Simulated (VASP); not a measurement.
# Ta3H: single point with LDA

The system is Ta3H, a slab with vacuum.

```
CELL_PARAMETERS angstrom
4.60022 0.00000 0.00000
-2.30011 3.98391 0.00000
0.00000 0.00000 22.40177
ATOMIC_POSITIONS crystal
Ta 0.66667 0.33333 0.17856
Ta 0.33333 0.66667 0.22047
Ta 0.00000 0.00000 0.26239
Ta 0.66667 0.33333 0.30168
Ta 0.33333 0.66667 0.33854
Ta 0.00000 0.00000 0.37505
H 0.13236 0.66667 0.39514
H 0.53430 0.66667 0.39514
```

```
Program             : VASP 6.6.1
Task                : single point
Functional          : LDA
Potentials or basis : VASP PAW LDA potentials, release 64 (Ta_pv, H)
Cutoff              : 520 eV
k mesh              : 6 × 6 × 1
Occupations         : gaussian, width 0.1 eV
Spin                : no spin polarisation
```

```json
{
  "Largest force": "6.409 eV/Å",
  "Band gap on the k mesh": "zero (bands 34 and 35 overlap by 0.25 eV)"
}
```

Forces on the atoms (eV/Å):
```
Ta   0.000  0.062  1.949
Ta   0.000 -0.090 -1.015
Ta   0.000  0.229 -2.123
Ta   0.000 -0.388 -0.608
Ta   0.000  0.461 -6.393
Ta   0.000 -0.556  0.826
H   -2.895  0.141  3.682
H    2.895  0.141  3.682
```

Levels at points of the mesh, in eV from the Fermi level:
| k point | band 30 | band 31 | band 32 | band 33 | band 34 | band 35 | band 36 | band 37 | band 38 | band 39 |
| --- | --- | --- | --- | --- | --- | --- | --- | --- | --- | --- |
| (0.00, 0.00, 0.00) | -1.39 | -1.12 | -0.66 | -0.46 | -0.36 | -0.11 | 0.07 | 0.17 | 1.87 | 1.91 |
| (0.50, 0.00, 0.00) | -1.60 | -1.13 | -0.82 | -0.43 | -0.12 | 0.11 | 0.48 | 0.74 | 1.14 | 1.73 |
| (0.00, 0.50, 0.00) | -1.50 | -1.49 | -0.93 | -0.78 | -0.08 | 0.10 | 0.12 | 0.83 | 1.14 | 1.89 |

Run time: 4.6 min on 1 thread of Intel(R) Xeon(R) 6975P-C (Granite Rapids), on a shared host, peak memory 0.47 GiB.

Caveat: spin-orbit coupling is left out, which moves the levels of the heavy elements.
